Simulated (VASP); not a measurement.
# Zr3MoS2 (an interface model) in VASP: single point with PBEsol+D3(BJ)

Aim: the single point of Zr3MoS2 (an interface model) with PBEsol+D3(BJ).

Program: VASP 6.6.1. These are calculated values, not measurements. Logs are shortened: lines on timing, memory, paths and dates and some standing lists are left out, and cuts for length are marked.

## Step 1: The cell of the first run

The cell holds layers of an interface, 6 atoms: a = 3.117 Å, b = 3.117 Å, c = 25.049 Å, α = 90.00°, β = 90.00°, γ = 120.00°.

## Step 2: Single point, PBEsol+D3(BJ)

INCAR reads:

```
  PREC = Accurate
  ENCUT = 400
  EDIFF = 1E-6
  ISMEAR = 1
  SIGMA = 0.1
  LREAL = F
  LASPH = T
  NELM = 120
  ALGO = Normal
  ISIF = 2
  LWAVE = F
  LCHARG = T
  LDIPOL = T
  IDIPOL = 3
  DIPOL = 0.5 0.5 0.499
  GGA = PS
  IVDW = 12
  LELF = T
  LVHAR = T
  LVACPOTAV = T
  NBANDS = 40
  GGA_COMPAT = F
  NELMDL = -8
```

KPOINTS reads:

```
regular mesh
0
Gamma
  8 8 1
```

POSCAR reads:

```
Zr3MoS2
1.0
    3.1167683036      0.0000000000      0.0000000000
   -1.5583841518      2.6992005287      0.0000000000
    0.0000000000      0.0000000000     25.0491205147
Zr S Mo
3 2 1
Direct
    0.3333333333      0.6666666667      0.2794509291
    0.6666666667      0.3333333333      0.3779419152
    0.3333333333      0.6666666667      0.4811132192
    0.6666666667      0.3333333333      0.5525436356
    0.6666666667      0.3333333333      0.6810777610
    0.3333333333      0.6666666667      0.6194962640
```

Potentials or basis: VASP PAW PBE potentials, release 64 (Zr_sv, S, Mo_sv).

Started as:

```console
> cat potpaw_PBE.64/Zr_sv/POTCAR potpaw_PBE.64/S/POTCAR potpaw_PBE.64/Mo_sv/POTCAR > POTCAR
> mpirun -np 1 vasp_std > vasp.out
```

OUTCAR:

```text
PREC = Accurate
   ENCUT = 400
   EDIFF = 1E-6
   ISMEAR = 1
   LREAL = F
   LASPH = T
   NELM = 120
   ISIF = 2
   GGA = PS
   IVDW = 12
   NELMDL = -8
 IVDW          = 12

 ion  position               nearest neighbor table
   1  0.333  0.667  0.279-   2 3.05   2 3.05   2 3.05
   2  0.667  0.333  0.378-   1 3.05   1 3.05   1 3.05   3 3.15   3 3.15   3 3.15
   3  0.333  0.667  0.481-   4 2.54   4 2.54   4 2.54   2 3.15   2 3.15   2 3.15   6 3.47
   4  0.667  0.333  0.553-   6 2.46   6 2.46   6 2.46   3 2.54   3 2.54   3 2.54
   5  0.667  0.333  0.681-   6 2.37   6 2.37   6 2.37
   6  0.333  0.667  0.619-   5 2.37   5 2.37   5 2.37   4 2.46   4 2.46   4 2.46   3 3.47

  LATTYP: Found a hexagonal cell.
 ALAT       =     3.1167683036
 C/A-ratio  =     8.0368888781

  Lattice vectors:

 A1 = (   3.1167683036,   0.0000000000,   0.0000000000)
 A2 = (  -1.5583841518,   2.6992005287,   0.0000000000)
 A3 = (   0.0000000000,   0.0000000000,  25.0491205147)

Analysis of symmetry for initial positions (statically):
=====================================================================
 Subroutine PRICEL returns:
 Original cell was already a primitive cell.

 Routine SETGRP: Setting up the symmetry group for a
 hexagonal supercell.

 Subroutine GETGRP returns: Found  6 space group operations
 (whereof  6 operations were pure point group operations)
 out of a pool of 24 trial point group operations.

The static configuration has the point symmetry C_3v.

Analysis of symmetry for dynamics (positions and initial velocities):
=====================================================================
 Subroutine PRICEL returns:
 Original cell was already a primitive cell.

 Routine SETGRP: Setting up the symmetry group for a
 hexagonal supercell.

 Subroutine GETGRP returns: Found  6 space group operations
 (whereof  6 operations were pure point group operations)
 out of a pool of 24 trial point group operations.

The dynamic configuration has the point symmetry C_3v.

 Subroutine INISYM returns: Found  6 space group operations
 (whereof  6 operations are pure point group operations),
 and found     1 'primitive' translations

----------------------------------------------------------------------------------------

                                     Primitive cell

  volume of cell :     210.7328

  direct lattice vectors                    reciprocal lattice vectors
     3.116768304  0.000000000  0.000000000     0.320845152  0.185240035  0.000000000
    -1.558384152  2.699200529  0.000000000     0.000000000  0.370480070  0.000000000
     0.000000000  0.000000000 25.049120515     0.000000000  0.000000000  0.039921561

  length of vectors
     3.116768304  3.116768304 25.049120515     0.370480070  0.370480070  0.039921561

  position of ions in fractional coordinates (direct lattice)
     0.333333333  0.666666667  0.279450929
     0.666666667  0.333333333  0.377941915
     0.333333333  0.666666667  0.481113219
     0.666666667  0.333333333  0.552543636
     0.666666667  0.333333333  0.681077761
     0.333333333  0.666666667  0.619496264

  ion indices of the primitive-cell ions
   primitive index   ion index
                 1           1
                 2           2
                 3           3
                 4           4
                 5           5
                 6           6

----------------------------------------------------------------------------------------

 KPOINTS: regular mesh

Automatic generation of k-mesh.
 Grid dimensions read from file:
 generate k-points for:    8    8    1

 Generating k-lattice:

  Cartesian coordinates                     Fractional coordinates (reciprocal lattice)
     0.040105644  0.023155004  0.000000000     0.125000000  0.000000000  0.000000000
     0.000000000  0.046310009  0.000000000     0.000000000  0.125000000  0.000000000
     0.000000000  0.000000000  0.039921561     0.000000000  0.000000000  1.000000000

  Length of vectors
     0.046310009  0.046310009  0.039921561

  Shift w.r.t. Gamma in fractional coordinates (k-lattice)
     0.000000000  0.000000000  0.000000000

 Subroutine IBZKPT returns following result:
 ===========================================

 Found     10 irreducible k-points:

 Following reciprocal coordinates:
            Coordinates               Weight
  0.000000  0.000000  0.000000      1.000000
  0.125000  0.000000  0.000000      6.000000
  0.250000  0.000000  0.000000      6.000000
  0.375000  0.000000  0.000000      6.000000
  0.500000  0.000000  0.000000      3.000000
  0.125000  0.125000  0.000000      6.000000
  0.250000  0.125000  0.000000     12.000000
  0.375000  0.125000  0.000000     12.000000
  0.250000  0.250000  0.000000      6.000000
  0.375000  0.250000  0.000000      6.000000
   k-points           NKPTS =     10   k-points in BZ     NKDIM =     10   number of bands    NBANDS=     40
   number of dos      NEDOS =    301   number of ions     NIONS =      6
   total plane-waves  NPLWV =  67200
   dimension x,y,z NGX =    20 NGY =   20 NGZ =  168
   dimension x,y,z NGXF=    40 NGYF=   40 NGZF=  336
   ions per type =               3   2   1
   NGX,Y,Z   is equivalent  to a cutoff of  10.67, 10.67, 11.15 a.u.
   NGXF,Y,Z  is equivalent  to a cutoff of  21.34, 21.34, 22.30 a.u.
 SYSTEM =  unknown system
   PREC   = accura    normal or accurate (medium, high low for compatibility)
   ISTART =      0    job   : 0-new  1-cont  2-samecut
   ICHARG =      2    charge: 1-file 2-atom 10-const
   ISPIN  =      1    spin polarized calculation?
   LNONCOLLINEAR =      F non collinear calculations
   LSORBIT =      F    spin-orbit coupling
   LASPH  =      T    aspherical Exc in radial PAW
   ENCUT  =  400.0 eV  29.40 Ry    5.42 a.u.   5.08  5.08 40.85*2*pi/ulx,y,z
   NELM   =    120;   NELMIN=  2; NELMDL= -8     # of ELM steps
   EDIFF  = 0.1E-05   stopping-criterion for ELM
   LREAL  =      F    real-space projection
   EDIFFG = 0.1E-04   stopping-criterion for IOM
   NSW    =      0    number of steps for IOM
   IBRION =     -1    ionic relax: 0-MD 1-quasi-New 2-CG
   NFREE  =      0    steps in history (QN), initial steepest desc. (CG)
   ISIF   =      2    stress and relaxation
   ISYM   =      2    0-nonsym 1-usesym 2-fastsym
   POTIM  = 0.5000    time-step for ionic-motion
   TEBEG  =    0.0;   TEEND  =   0.0 temperature during run
   PSTRESS=    0.0 pullay stress
   NELECT =      62.0000    total number of electrons
   NUPDOWN=      -1.0000    fix difference up-down
   EMIN   =  10.00;   EMAX   =-10.00  energy-range for DOS
   EFERMI =   0.00;   METHOD = LEGACY
   ISMEAR =     1;   SIGMA  =   0.10  broadening in eV -4-tet -1-fermi 0-gaus
   EFERMI_NEDOS =   21; number of points for ismear=-14 and -15
   IALGO  =     38    algorithm
   IMIX   =      4    mixing-type and parameters
     AMIX     =   0.40;   BMIX     =  1.00
     AMIX_MAG =   1.60;   BMIX_MAG =  1.00
  volume/ion in A,a.u.               =      35.12       237.02
  Fermi-wavevector in a.u.,A,eV,Ry     =   1.088833  2.057596 16.130491  1.185558
  Thomas-Fermi vector in A             =   2.225023
   LORBIT       =      0    0 simple, 1 ext, 2 COOP (PROOUT), +10 PAW based schemes
   GGA     = PS    functional components
   LHFCALC =     F    Hartree Fock is set to
   AEXX    =    0.0000 exact exchange contribution
   IVDW    =    12    specifies the selected vdW correction
   LEPSILON=     F    determine dielectric tensor
   LRPA    =     F    only Hartree local field effects (RPA)
 non-spin polarized calculation
 Methfessel and Paxton  Order N= 1 SIGMA  =   0.10
  energy-cutoff  :      400.00
  volume of cell :      210.73
 maximum number of plane-waves:      3865
   NGX = 11   NGY = 11   NGZ = 81

 dipolmoment           0.000000      0.000000     -0.000838 electrons x Angstroem

 number of electron      62.0000004 magnetization

 dipolmoment           0.000000      0.000000      0.014272 electrons x Angstroem

 Free energy of the ion-electron system (eV)
  ---------------------------------------------------
  ext. energy  EPLUGINS =         0.00000000
  ---------------------------------------------------
  free energy    TOTEN  =       -50.01120152 eV

  energy without entropy =      -50.01448970  energy(sigma->0) =      -50.01229758

 E-fermi :   3.0226     XC(G=0):  -6.6676

 val. band max:        2.9748417033   @ k =   0.1250   0.0000   0.0000
 cond. band min:       3.1095190007   @ k =   0.3750   0.1250   0.0000
 fundamental gap:      0.1346772975
 Fermi energy:         3.0225682249

 k-point     1 :       0.0000    0.0000    0.0000
  band No.  band energies     occupation
      1     -58.7365      2.00000
      2     -45.6503      2.00000
      3     -45.3905      2.00000
      4     -45.1783      2.00000
      5     -33.0371      2.00000
      6     -32.6544      2.00000
[... 32 lines left out ...]
     39       4.7318     -0.00000
     40       5.0556      0.00000

 k-point     2 :       0.1250    0.0000    0.0000
  band No.  band energies     occupation
      1     -58.7292      2.00000
      2     -45.6303      2.00000
      3     -45.3694      2.00000
      4     -45.1611      2.00000
      5     -33.0233      2.00000
      6     -32.7242      2.00000
[... 32 lines left out ...]
     39       4.8089     -0.00000
     40       4.8480     -0.00000

 k-point     3 :       0.2500    0.0000    0.0000
  band No.  band energies     occupation
      1     -58.7115      2.00000
      2     -45.5815      2.00000
      3     -45.3177      2.00000
      4     -45.1197      2.00000
      5     -32.9899      2.00000
      6     -32.8901      2.00000
[... 32 lines left out ...]
     39       5.2379      0.00000
     40       5.5215      0.00000

 k-point     4 :       0.3750    0.0000    0.0000
  band No.  band energies     occupation
      1     -58.6938      2.00000
      2     -45.5321      2.00000
      3     -45.2651      2.00000
      4     -45.0780      2.00000
      5     -33.0521      2.00000
      6     -32.9560      2.00000
[... 32 lines left out ...]
     39       6.2829      0.00000
     40       6.3853      0.00000

 k-point     5 :       0.5000    0.0000    0.0000
  band No.  band energies     occupation
      1     -58.6865      2.00000
      2     -45.5115      2.00000
      3     -45.2430      2.00000
      4     -45.0608      2.00000
      5     -33.1179      2.00000
      6     -32.9420      2.00000
[... 32 lines left out ...]
     39       6.6296      0.00000
     40       6.8048      0.00000

 k-point     6 :       0.1250    0.1250    0.0000
  band No.  band energies     occupation
      1     -58.7167      2.00000
      2     -45.5958      2.00000
      3     -45.3329      2.00000
      4     -45.1318      2.00000
      5     -32.9997      2.00000
      6     -32.8342      2.00000
[... 32 lines left out ...]
     39       5.2157      0.00000
     40       5.2999      0.00000

 k-point     7 :       0.2500    0.1250    0.0000
  band No.  band energies     occupation
      1     -58.6990      2.00000
      2     -45.5466      2.00000
      3     -45.2807      2.00000
      4     -45.0902      2.00000
      5     -32.9817      2.00000
      6     -32.9654      2.00000
[... 32 lines left out ...]
     39       5.5335      0.00000
     40       5.5953      0.00000

 k-point     8 :       0.3750    0.1250    0.0000
  band No.  band energies     occupation
      1     -58.6865      2.00000
      2     -45.5115      2.00000
      3     -45.2431      2.00000
      4     -45.0608      2.00000
      5     -33.0821      2.00000
      6     -32.9421      2.00000
[... 32 lines left out ...]
     39       6.1514      0.00000
     40       6.7507      0.00000

 k-point     9 :       0.2500    0.2500    0.0000
  band No.  band energies     occupation
      1     -58.6865      2.00000
      2     -45.5116      2.00000
      3     -45.2432      2.00000
      4     -45.0607      2.00000
      5     -33.0326      2.00000
      6     -32.9421      2.00000
[... 32 lines left out ...]
     39       5.7763      0.00000
     40       6.1344      0.00000

 k-point    10 :       0.3750    0.2500    0.0000
  band No.  band energies     occupation
      1     -58.6813      2.00000
      2     -45.4970      2.00000
      3     -45.2275      2.00000
      4     -45.0485      2.00000
      5     -33.0376      2.00000
      6     -32.9323      2.00000
[... 32 lines left out ...]
     39       6.3654      0.00000
     40       6.8253      0.00000

------------------------ aborting loop because EDIFF is reached ----------------------------------------

 Edisp (eV)   -2.65242

 E8    (eV) :    -1.8692

  FORCE on cell =-STRESS in cart. coord.  units (eV):
  Direction    XX          YY          ZZ          XY          YZ          ZX
  --------------------------------------------------------------------------------------
  -------------------------------------------------------------------------------------
  Total       1.97331     1.97331    -0.58329     0.00000    -0.00000     0.00000
  in kB      15.00286    15.00286    -4.43466     0.00000    -0.00000     0.00000
  external pressure =        8.52 kB  Pullay stress =        0.00 kB

 VOLUME and BASIS-vectors are now :
 -----------------------------------------------------------------------------
  energy-cutoff  :      400.00
  volume of cell :      210.73
      direct lattice vectors                 reciprocal lattice vectors
     3.116768304  0.000000000  0.000000000     0.320845152  0.185240035  0.000000000
    -1.558384152  2.699200529  0.000000000     0.000000000  0.370480070  0.000000000
     0.000000000  0.000000000 25.049120515     0.000000000  0.000000000  0.039921561

 POSITION                                       TOTAL-FORCE (eV/Angst)
 -----------------------------------------------------------------------------------
     -0.00000      1.79947      7.00000         0.000000     -0.000000      0.093905
      1.55838      0.89973      9.46711         0.000000     -0.000000     -0.011866
     -0.00000      1.79947     12.05146        -0.000000     -0.000000     -0.084985
      1.55838      0.89973     13.84073         0.000000     -0.000000     -0.009082
      1.55838      0.89973     17.06040         0.000000      0.000000      0.058820
     -0.00000      1.79947     15.51784        -0.000000      0.000000     -0.046792
 -----------------------------------------------------------------------------------
    total drift:                                0.000001     -0.000001      0.000347

  FREE ENERGIE OF THE ION-ELECTRON SYSTEM (eV)
  ---------------------------------------------------
  free  energy   TOTEN  =       -52.6636253369 eV

  energy  without entropy=      -52.6669135143  energy(sigma->0) =      -52.66472140

 vacuum level on the upper side and lower side of the slab         7.780         7.472
```

Wall time 3.2 min (1 thread of Intel Xeon 8481C, shared host); peak memory 0.28 GiB.

What came out:

* Free energy: -52.6636 eV
* Largest force: 0.094 eV/Å
* Band gap on the k mesh: zero (bands 31 and 32 overlap by 0.60 eV)
* Dispersion energy per atom: -0.442 eV

Forces in eV/Å, atoms in the order of the input:
```
Zr   0.000  0.000  0.094
Zr   0.000  0.000 -0.012
Zr   0.000  0.000 -0.085
S    0.000  0.000 -0.009
S    0.000  0.000  0.059
Mo   0.000  0.000 -0.047
```

Levels at points of the mesh, in eV from the Fermi level:
```
           k point  band 27  band 28  band 29  band 30  band 31  band 32  band 33  band 34  band 35  band 36
(0.00, 0.00, 0.00)    -2.20    -1.08    -0.29    -0.29    -0.12     0.50     0.97     0.97     1.00     1.34
(0.50, 0.00, 0.00)    -2.51    -1.95    -1.68    -0.70     0.47     1.00     1.27     1.45     1.51     2.01
```

Caveat: the PAW data sets were made with another functional, which shifts forces and pressure a little.

The gap in the log of VASP goes by the Fermi energy; the results here count the filled bands.